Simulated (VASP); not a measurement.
A run of VASP 6.6.1 is set up as follows.

File INCAR:

```
SYSTEM = AlRu
  PREC = Accurate
  ENCUT = 600
  EDIFF = 1E-8
  ISMEAR = -1
  SIGMA = 0.1
  LREAL = .FALSE.
  LASPH = .TRUE.
  NELM = 100
  ALGO = Normal
  ISIF = 3
  LWAVE = .FALSE.
  LCHARG = .FALSE.
  METAGGA = R2SCAN
  LMIXTAU = .TRUE.
  NBANDS = 16
  IBRION = 6
  NFREE = 2
  POTIM = 0.015
  NSW = 1
  KPAR = 4
```

File KPOINTS:

```
regular mesh
0
G
  16 16 16
  0 0 0
```

The input POSCAR:

```
AlRu
1.0
    2.9743621499      0.0000000000      0.0000000000
    0.0000000000      2.9743621499      0.0000000000
    0.0000000000      0.0000000000      2.9743621499
Al Ru
1 1
Direct
    0.0000000000      0.0000000000      0.0000000000
    0.5000000000      0.5000000000      0.5000000000
```

Potentials or basis: VASP PAW PBE potentials, release 64 (Al, Ru_pv).

The run is started by

```bash
$ cat potpaw_PBE.64/Al/POTCAR potpaw_PBE.64/Ru_pv/POTCAR > POTCAR
$ mpirun -np 4 vasp_std > vasp.out
```

What does it give for the elastic constants C11, C12, C44?

362, 166, 139 GPa.

What does it give for the Voigt bulk modulus?

231 GPa.

Estimate the highest phonon frequency at Γ.

329 cm⁻¹.

Elastic tensor in Voigt notation (GPa, in the Cartesian axes of the cell as first typed):
```
362 166 166   0   0   0
166 362 166   0   0   0
166 166 362   0   0   0
  0   0   0 139   0   0
  0   0   0   0 139   0
  0   0   0   0   0 139
```

On the elastic constants: the cell is under a pressure of 2.2 GPa, the mean of the first three numbers on the first "in kB" line of OUTCAR. By convention, VASP's IBRION = 6 tables give the curvature of the energy in logarithmic strain, while the moduli and stability follow from the slopes of stress against strain. In a stressed cell the two differ by the pressure in the nine constants of the upper-left block (C11, C12, …, C33). So 2.2 GPa was added to those nine, and the others, such as C44, are unchanged. That makes C11 362 GPa in place of 360, and the Voigt bulk modulus 231 GPa in place of 229.

Caveat: the cell is under stress, which shifts elastic constants; the PAW data sets were made with another functional, which shifts forces and pressure a little.

The r2SCAN elastic-constant run behind this (2 atoms in its input) took 22 min on 4 MPI ranks of Intel Xeon 6975P-C (Granite Rapids). The host was shared with other jobs.
